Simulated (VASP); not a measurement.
The system is BeSnC.

```
Be Sn C
1.0
     3.49871    0.00000    0.00000
     0.00000    3.49871    0.00000
     0.00000    0.00000    6.03618
Be Sn C
2 2 2
Direct
  0.50000 0.00000 0.23050
  0.00000 0.50000 0.76950
  0.50000 0.00000 0.64800
  0.00000 0.50000 0.35200
  0.00000 0.00000 0.00000
  0.50000 0.50000 0.00000
```

```yaml
Program: VASP 6.6.1
Task: relaxation of cell and atoms
Functional: PBE
Potentials_or_basis: VASP PAW PBE potentials, release 64 (Be, Sn_d, C)
Cutoff: 600 eV
k_mesh: 6 × 6 × 4
Occupations: gaussian, width 0.1 eV
Spin: no spin polarisation
```

At the start: pressure 8.5 GPa; volume 12.31 Å³/atom.

Problem. How do energy, volume and symmetry change on relaxing?

Solution. Over 18 steps the energy falls by 562.9 meV/atom and the volume is 15.73 Å³/atom (+27.7 %); space group P4/nmm (No. 129, to 0.1 Å) before and after.

The path:
```
step  energy change (eV)  largest force (eV/Å)  pressure (GPa)  volume (Å³)
   1              0.0000                2.9861            8.52        73.89
   2             -1.0301                2.3653           -2.90        81.09
   3             -1.3842                1.6176          -11.20        92.92
   4             -2.0961                1.3961           -7.05        88.79
   5             -0.8355                5.4202           22.82        77.11
   6             -2.3781                1.2422           -4.07        86.36
   7             -2.4981                1.4339            5.77        81.65
   8             -2.5753                0.7435            1.01        83.66
   9             -2.5781                0.8289            1.60        83.36
  10             -2.7349                0.6318            0.99        84.22
  11             -3.1019                0.5438            0.34        86.62
  12             -3.3353                0.1685            3.41        90.66
  13             -3.2177                0.1359           -5.56       103.75
  14             -3.3749                0.0817           -0.18        94.84
  15             -3.3750                0.0826           -0.07        94.69
  16             -3.3750                0.0832            0.00        94.61
  17             -3.3766                0.0483            0.05        94.51
  18             -3.3774                0.0099            0.14        94.39
```

Final structure:
```xyz
6
Lattice="3.6103 0.0000 0.0000 0.0000 3.6103 0.0000 0.0000 0.0000 7.2415" Properties=species:S:1:pos:R:3 pbc="T T T"
Be    1.8051    0.0000    0.1516
Be    0.0000    1.8051    7.0899
Sn    1.8051    0.0000    4.6297
Sn    3.6103    1.8051    2.6118
C     0.0000    0.0000    0.0000
C     1.8051    1.8051    0.0000
```

Caveat: the volume moved by over 15 % at a fixed basis, so the end points are rough.

Time and hardware: the PBE cell relaxation behind this (6 atoms in its input) took 10 min on one MPI rank of virtual AMD Turin. Command: `mpirun -np 1 vasp_std > vasp.out`. The host was shared with other jobs, which can slow a run.
